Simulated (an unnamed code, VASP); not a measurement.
Al in VASP and in the unnamed code

INCAR

```
SYSTEM = Al
  PREC = Accurate
  ENCUT = 520
  EDIFF = 1E-6
  ISMEAR = 0
  SIGMA = 0.15
  LREAL = .False.
  LASPH = .True.
  NELM = 80
  ALGO = Fast
  ISIF = 2
  LWAVE = .False.
  LCHARG = .False.
  GGA = PE
  IVDW = 12
  NBANDS = 10
```

File KPOINTS:

```
regular mesh
0
Gamma
  24 24 24
  0 0 0
```

The input POSCAR:

```
Al
1.0
    0.0000000000     -1.9913628294     -1.9913628294
   -1.9913628294      0.0000000000     -1.9913628294
    1.9913628294      1.9913628294     -3.9827256588
Al
2
Direct
    0.5538149928      0.5538149928      0.5000000000
   -0.0538149928     -0.0538149928      0.0000000000
```

Input for the unnamed code:

```yaml
crystal:
  lattice:
    - [0.0, -1.9913628294, -1.9913628294]
    - [-1.9913628294, 0.0, -1.9913628294]
    - [1.9913628294, 1.9913628294, -3.9827256588]
  atoms:
    - { symbol: Al, position: [0.5538149928, 0.5538149928, 0.5] }
    - { symbol: Al, position: [-0.0538149928, -0.0538149928, 0.0] }
basis:
  ecutwfc: 420
kpoints:
  mp_grid: { grid: [24, 24, 24] }
hamiltonian:
  xc: pbe
  dispersion: d3bj
scf:
  occupations: { method: gaussian, width: 0.15 }
output:
  forces: true
  stress: true
  eigenvalues: true
  write_density: true
  write_potential: true
  elf: true
  volumetric_format: npy
```

Change from the starting cell: mode 4 (151.9 1/cm) frozen in, largest displacement +0.263 Å.

Alike in both runs: task single point; functional PBE; dispersion D3(BJ); k mesh 24 × 24 × 24; occupations gaussian, width 0.15 eV; no spin polarisation.

```csv
,VASP,unnamed code
version,VASP 6.6.1,unnamed code
potentials or method,"VASP PAW PBE potentials, release 64 (Al)","scalar-relativistic, plane waves, PAW"
plane-wave cutoff (eV),520,420
valence electrons in the cell,6,6
```

VASP gave:

| Property | Result |
| --- | --- |
| gap on the k mesh at the Fermi level (eV) | none |
| pressure (GPa) | 2.6 |
| traceless stress, the component that is largest in VASP (GPa) | 3.89 |
| rms of the force components (eV/Å) | 0.327 |

Which values does the unnamed code return?

gap on the k mesh at the Fermi level (eV): none; pressure (GPa): 2.7; traceless stress, the component that is largest in VASP (GPa): 3.90; rms of the force components (eV/Å): 0.328.

Atom by atom the forces differ by 0.001 eV/Å (rms over components). A gap of «none» marks a metal or a gap that the smearing closes.

Run times:

- unnamed code: 55 s of wall time on 2 threads of an Intel Xeon at 2.7 GHz, started by `dft run input.yaml --threads 2 --pin off --max-ram 5120MiB --backend cpu --events-out ev --progress --plain --runs-dir out`.

Each run was timed once on a host shared with other jobs, which can slow it. A run may also have computed things that aren't shown. The unnamed code was a development build. These times show the scale of the cost.
